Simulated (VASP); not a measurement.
A run of VASP 6.6.1 is set up as follows.

The input INCAR:

```
SYSTEM = HN2Cl
  ALGO = Normal
  EDIFF = 1E-7
  ENCUT = 520
  GGA = PS
  ISIF = 2
  ISMEAR = -1
  LASPH = .TRUE.
  LCHARG = .FALSE.
  LREAL = Auto
  LWAVE = .FALSE.
  NBANDS = 61
  NELM = 100
  PREC = Accurate
  SIGMA = 0.05
```

Contents of KPOINTS:

```
k-points
0
G
  1 1 1
  0 0 0
```

POSCAR

```
HN2Cl
1.0
    8.4319830000      0.0000000000      0.0000000000
    0.0000000000      8.4319830000      0.0000000000
    0.0000000000      0.0000000000      8.4319830000
N Cl H
10 5 5
Direct
    0.1351757944      0.8888182056      0.3251785493
    0.1270519639      0.8220011829      0.4393035422
    0.7940243713      0.1970947996      0.5280964158
    0.7836234964      0.0942245733      0.4466090598
    0.2819740030      0.2368007621      0.6440003496
    0.3920192913      0.1714424709      0.6667233556
    0.3728778865      0.5837772681      0.6647190821
    0.3454821956      0.5471548033      0.5454707392
    1.0243023498      0.4887106627      0.9262945620
    1.0991246069      0.5633313065      1.0097506126
    0.4761276203      0.3870856950      0.2106028914
    0.1152635151      0.0613497442      0.0056570323
    0.7777174124      0.6407982559      0.2450550481
    0.3759376650      0.7646362665      0.1232450303
    0.7929925855      0.8497882408      0.7996221055
    0.3887104611      0.4887581011      0.2855318850
    0.1813215231      0.0740158039      0.1591440590
    0.6666996364      0.6644700304      0.1496563738
    0.4011274691      0.6743965210     -0.0067481161
    0.7103904265      0.8673167391      0.6775037379
```

Potentials or basis: VASP PAW PBE potentials, release 64 (N, Cl, H).

Command:

```console
$ cat potpaw_PBE.64/N/POTCAR potpaw_PBE.64/Cl/POTCAR potpaw_PBE.64/H/POTCAR > POTCAR
$ mpirun -np 1 vasp_gam > vasp.out
```

Estimate the largest force.

6.021 eV/Å.

Estimate the pressure.

0.6 GPa.

Forces on the atoms (eV/Å):
```
N   -0.100 -0.376  1.171
N   -0.046  0.381 -0.667
N    0.025  0.256  0.133
N   -0.027 -0.199 -0.154
N   -2.160  1.066 -0.406
N    2.128 -1.329  0.435
N    1.293  1.772  5.608
N   -1.234 -1.494 -5.537
N    1.838  1.822  1.982
N   -2.026 -2.007 -2.103
Cl  -0.174 -0.323 -0.023
Cl   0.946  0.476  2.131
Cl   1.227 -0.097  0.970
Cl   0.685 -0.735 -1.358
Cl   0.637 -0.157  1.011
H    0.073 -0.064 -0.059
H   -1.067 -0.230 -2.526
H   -1.087  0.270 -0.818
H   -0.276  0.838  1.202
H   -0.656  0.129 -0.992
```

Caveat: the k points lie up to 0.75 Å⁻¹ apart; the standard files for N, O and F lose accuracy on very short bonds; the PAW data sets were made with another functional, which shifts forces and pressure a little.

Time and hardware: the PBEsol single point behind this (20 atoms in its input) took 58 s of wall time on one MPI rank of Intel Xeon 6975P-C (Granite Rapids). The host was shared with other jobs.
